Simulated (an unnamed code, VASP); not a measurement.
One calculation of Ti2Ag, two programs

Contents of INCAR:

```
PREC     = Accurate       # precision mode
ENCUT    = 520            # plane-wave cutoff, eV
EDIFF    = 1E-6           # SCF threshold, eV
ISMEAR   = -1             # smearing method
SIGMA    = 0.05           # smearing width, eV
LREAL    = False          # projectors in reciprocal space
LASPH    = True           # aspherical terms in the spheres
NELM     = 60             # most SCF steps
ALGO     = Normal         # electronic algorithm
ISIF     = 2              # what is computed and relaxed
LWAVE    = False          # write WAVECAR
LCHARG   = False          # write CHGCAR
NBANDS   = 24             # bands
```

Contents of KPOINTS:

```
Automatic mesh
0
Gamma
  17 17 17
```

POSCAR

```
Ti2Ag
1.0
   -1.4228987748      1.4228987748      5.9285455163
    1.4228987748     -1.4228987748      5.9285455163
    1.4228987748      1.4228987748     -5.9285455163
Ti Ag
2 1
Direct
    0.3284867562      0.3284867562      0.0000000000
    0.6715132438      0.6715132438      0.0000000000
    0.0000000000      0.0000000000      0.0000000000
```

Input for the unnamed code:

```yaml
crystal:
  lattice:
    - [-1.4228987748, 1.4228987748, 5.9285455163]
    - [1.4228987748, -1.4228987748, 5.9285455163]
    - [1.4228987748, 1.4228987748, -5.9285455163]
  atoms:
    - { symbol: Ti, position: [0.3284867562, 0.3284867562, 0.0] }
    - { symbol: Ti, position: [0.6715132438, 0.6715132438, 0.0] }
    - { symbol: Ag, position: [0.0, 0.0, 0.0] }
kpoints:
  mp_grid: { grid: [17, 17, 17] }
scf:
  occupations: { method: fermi_dirac, width: 0.05 }
hamiltonian:
  xc: lda
  pseudopotentials: { kind: paw }
output:
  forces: true
  stress: true
  eigenvalues: true
  populations: true
```

Alike in both runs: task single point; functional LDA; k mesh 17 × 17 × 17; occupations fermi-dirac, width 0.05 eV; no spin polarisation.

```csv
,VASP,unnamed code
version,VASP 6.6.1,unnamed code
potentials or method,"VASP PAW LDA potentials, release 64 (Ti_sv, Ag)","PAW with the unnamed code's default frozen-core files, scalar-relativistic"
plane-wave cutoff (eV),520,420
valence electrons in the cell,35,43
```

|  | VASP | unnamed code | unnamed code less VASP |
| --- | --- | --- | --- |
| pressure (GPa) | 0.1 | 0.0 | -0.06 |
| traceless stress, the component that is largest in VASP (GPa) | 0.10 | 0.00 | -0.095 |
| rms of the force components (eV/Å) | 0.008 | 0.001 | -0.0064 |

LDA's correlation is that of Perdew and Zunger in VASP and of Perdew and Wang (1992) in the unnamed code. Atom by atom the forces differ by 0.009 eV/Å (rms over components). VASP's potentials hold 35 valence electrons a cell and the unnamed code's 43, so a difference there can come from the potentials and not from the codes.

How long it took:

- unnamed code: 16 s of wall time on 1 thread of an Intel Xeon 6975P-C (Granite Rapids), started by `dft run input.yaml --threads 1 --pin off --max-ram 3072MiB --backend cpu --events-out ev --progress --plain --runs-dir out`.

Each run was timed once on a shared host, so it is rough. A time includes anything else that the run computed. The unnamed code was a development build.
